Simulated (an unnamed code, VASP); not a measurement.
## One calculation of B3Ir, two programs

```
B Ir
1.0
     4.30758    0.00000    0.00000
    -2.15379    3.73048    0.00000
     0.00000    0.00000    4.89123
B Ir
6 2
Direct
  0.79786 0.59573 0.25000
  0.20214 0.79786 0.75000
  0.40427 0.20214 0.25000
  0.20214 0.40427 0.75000
  0.79786 0.20214 0.25000
  0.59573 0.79786 0.75000
  0.33333 0.66667 0.25000
  0.66667 0.33333 0.75000
```

Alike in both runs: functional PBE; k mesh 12 × 12 × 8; occupations gaussian, width 0.1 eV; no spin polarisation.

The unnamed code relaxed the structure, and its values are those at the end. VASP's run is a single point on that final structure, the one shown.

|  | VASP | unnamed code |
| --- | --- | --- |
| version | VASP 6.6.1 | unnamed code |
| potentials or method | VASP PAW PBE potentials, release 64 (B_h, Ir_sv_GW) | scalar-relativistic, plane waves, PAW |
| plane-wave cutoff (eV) | 1230 | 420 |
| valence electrons in the cell | 52 | 52 |

VASP gave:

- gap on the k mesh at the Fermi level (eV): none
- pressure (GPa): -0.1
- rms of the force components (eV/Å): 0.003

**Question.** What did the unnamed code give for the same quantities?

**Answer.** gap on the k mesh at the Fermi level (eV): none; pressure (GPa): 0.0; rms of the force components (eV/Å): 0.000.

A gap of «none» marks a metal or a gap that the smearing closes. With one functional, cell and mesh, what is left measures potentials, basis and numerics.

Neither program's run includes spin-orbit coupling.

Cost of the runs:

- unnamed code: 107 s of wall time on 1 thread of an Intel Xeon Platinum 8375C (Ice Lake), started by `dft run input.yaml --threads 1 --pin off --max-ram 2560MiB --backend cpu --events-out ev --progress --plain --runs-dir out`.

Each time is that of a single run on a shared host, so it is rough. The unnamed code's time covers its whole relaxation, of 8 steps. The unnamed code was a development build.
